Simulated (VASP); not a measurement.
A run of VASP 6.6.1:

Contents of INCAR:

```
ALGO     = Normal         # electronic algorithm
DIPOL    = 0.5 0.5 0.500
EDIFF    = 1E-6           # SCF threshold, eV
ENCUT    = 520            # plane-wave cutoff, eV
GGA      = PE             # functional
GGA_COMPAT= F            
IDIPOL   = 3            
ISIF     = 2              # what is computed and relaxed
ISMEAR   = 0              # smearing method
LASPH    = T              # aspherical terms in the spheres
LCHARG   = F              # write CHGCAR
LDIPOL   = T            
LREAL    = F              # projectors in reciprocal space
LWAVE    = F              # write WAVECAR
NBANDS   = 60             # bands
NELM     = 120            # most SCF steps
NELMDL   = -8           
PREC     = Accurate       # precision mode
SIGMA    = 0.05           # smearing width, eV
```

Contents of KPOINTS:

```
k-points
0
Gamma
  9 9 1
```

File POSCAR:

```
CaF2
1.0
    3.8964671372      0.0000000000      0.0000000000
   -1.9482335686      3.3744395258      0.0000000000
    0.0000000000      0.0000000000     26.1350823333
F Ca
8 4
Direct
    0.0000000000      0.0000000000      0.2866261995
    0.3333333333      0.6666666667      0.3483225254
    0.6666666667      0.3333333333      0.4084433857
    0.0000000000      0.0000000000      0.4695483668
    0.3333333333      0.6666666667      0.5304516330
    0.6666666667      0.3333333333      0.5915566139
    0.0000000000      0.0000000000      0.6516774753
    0.3333333333      0.6666666667      0.7133738014
    0.6666666667      0.3333333333      0.3177443685
    0.3333333333      0.6666666667      0.4390944476
    0.0000000000      0.0000000000      0.5609055515
    0.6666666667      0.3333333333      0.6822556315
```

Potentials or basis: VASP PAW PBE potentials, release 64 (F, Ca_sv).

Command:

```sh
$ cat potpaw_PBE.64/F/POTCAR potpaw_PBE.64/Ca_sv/POTCAR > POTCAR
$ mpirun -np 1 vasp_std > vasp.out
```

Hardware: 1 thread of Oxide Virtual Turin-like Processor (shared host).

Problem. Estimate the wall time of this run.

Solution. It took 14 min on 1 thread of Oxide Virtual Turin-like Processor, on a shared host, peak memory 0.48 GiB. Counts: scf iterations 26, k points 12.
